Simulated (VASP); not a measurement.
A run of VASP 6.6.1 is set up as follows.

File INCAR:

```
ALGO = Normal ; EDIFF = 1E-6
ENCUT = 520 ; GGA = PS
ISIF = 2 ; ISMEAR = 0
LASPH = T ; LCHARG = F
LREAL = F ; LWAVE = F
NBANDS = 40 ; NELM = 80
PREC = Accurate ; SIGMA = 0.1
```

Contents of KPOINTS:

```
k-points
0
Gamma
  6 12 8
```

POSCAR

```
TiB
1.0
    6.0586344547      0.0000000000      0.0000000000
    0.0000000000      3.0329951655      0.0000000000
    0.0000000000      0.0000000000      4.5267600650
Ti B
4 4
Direct
    0.1773861336      0.2500000000      0.1220126270
    0.8226138664      0.7500000000      0.8779873730
    0.3226138664      0.7500000000      0.6220126270
    0.6773861336      0.2500000000      0.3779873730
    0.0301911764      0.2500000000      0.6000783173
    0.9698088236      0.7500000000      0.3999216827
    0.4698088236      0.7500000000      0.1000783173
    0.5301911764      0.2500000000      0.8999216827
```

Potentials or basis: VASP PAW PBE potentials, release 64 (Ti_sv, B).

Command:

```sh
$ cat potpaw_PBE.64/Ti_sv/POTCAR potpaw_PBE.64/B/POTCAR > POTCAR
$ mpirun -np 1 vasp_std > vasp.out
```

Problem. Estimate the pressure.

Solution. 0.1 GPa.

Problem. What does it give for the largest force?

Solution. 0.009 eV/Å.

Problem. What does it give for the band gap on the k mesh?

Solution. Zero (bands 30 and 31 overlap by 1.72 eV).

Forces on the atoms (eV/Å):
```
Ti  -0.005  0.000 -0.007
Ti   0.005  0.000  0.007
Ti   0.005  0.000 -0.007
Ti  -0.005  0.000  0.007
B    0.002  0.000  0.007
B   -0.002  0.000 -0.007
B   -0.002  0.000  0.007
B    0.002  0.000 -0.007
```

Caveat: the PAW data sets were made with another functional, which shifts forces and pressure a little.

Time and hardware: the PBEsol single point behind this (8 atoms in its input) needed 4.4 min of wall time on one MPI rank of Intel Xeon Platinum 8488C (Sapphire Rapids). The host was shared with other jobs, which can slow a run.
